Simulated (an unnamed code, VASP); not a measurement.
CuCl in VASP and in the unnamed code

INCAR

```
ALGO     = Normal         # electronic algorithm
EDIFF    = 1E-6           # SCF threshold, eV
ENCUT    = 600            # plane-wave cutoff, eV
GGA      = PS             # functional
GGA_COMPAT= False        
ISIF     = 2              # what is computed and relaxed
ISMEAR   = 0              # smearing method
LASPH    = True           # aspherical terms in the spheres
LCHARG   = False          # write CHGCAR
LREAL    = False          # projectors in reciprocal space
LWAVE    = False          # write WAVECAR
NBANDS   = 16             # bands
NELM     = 120            # most SCF steps
PREC     = Accurate       # precision mode
SIGMA    = 0.02           # smearing width, eV
```

The input KPOINTS:

```
k-points
0
Gamma
  18 18 18
```

Contents of POSCAR:

```
CuCl
1.0
    1.8704937165      1.0799300508      3.0536456372
   -1.8704937165      1.0799300508      3.0536456372
    0.0000000000     -2.1598601015      3.0536456372
Cu Cl
1 1
Direct
    0.9914807342      0.9914807342      0.9914807342
    0.2415192658      0.2415192658      0.2415192658
```

Input for the unnamed code:

```yaml
crystal:
  lattice:
    - [1.8704937165, 1.0799300508, 3.0536456372]
    - [-1.8704937165, 1.0799300508, 3.0536456372]
    - [0.0, -2.1598601015, 3.0536456372]
  atoms:
    - { symbol: Cu, position: [0.9914807342, 0.9914807342, 0.9914807342] }
    - { symbol: Cl, position: [0.2415192658, 0.2415192658, 0.2415192658] }
basis:
  ecutwfc: 420
kpoints:
  mp_grid: { grid: [18, 18, 18] }
hamiltonian:
  xc: pbesol
  pseudopotentials: { kind: paw, paw: { folder: soft_1 } }
scf:
  occupations: { method: gaussian, width: 0.02 }
output:
  forces: true
  stress: true
  eigenvalues: true
```

Alike in both runs: task single point; functional PBEsol; k mesh 18 × 18 × 18; occupations gaussian, width 0.02 eV; no spin polarisation.

|  | VASP | unnamed code |
| --- | --- | --- |
| version | VASP 6.6.1 | unnamed code |
| potentials or method | VASP PAW PBE potentials, release 64 (Cu, Cl) | scalar-relativistic, plane waves, PAW |
| plane-wave cutoff (eV) | 600 | 420 |
| valence electrons in the cell | 18 | 26 |

The unnamed code gave:

| Property | Result |
| --- | --- |
| gap on the k mesh at the Fermi level (eV) | 0.55 |
| least direct gap on the mesh (eV) | 0.55 |
| pressure (GPa) | 0.0 |

Q: Estimate VASP's values.

A: gap on the k mesh at the Fermi level (eV): 0.56; least direct gap on the mesh (eV): 0.56; pressure (GPa): 0.3.

VASP's potentials were made for PBE, not for PBEsol, and the unnamed code warns of the same on its side. VASP's potentials hold 18 valence electrons a cell and the unnamed code's 26, so a difference there can come from the potentials and not from the codes.

Run times:

|  | VASP | unnamed code |
| --- | --- | --- |
| wall time | not given | 33 s |
| run on | 1 core | 2 threads |
| processor | virtual AMD Turin | Intel Xeon Platinum 8259CL (Skylake/Cascade Lake) |
| launch command | `mpirun -np 1 vasp_std > vasp.out` | `dft run input.yaml --threads 2 --pin off --max-ram 5120MiB --backend cpu --events-out ev --progress --plain --runs-dir out` |

Each run was timed once on a host shared with other jobs, which can slow it. A run may also have computed things that aren't shown. The unnamed code was a development build.
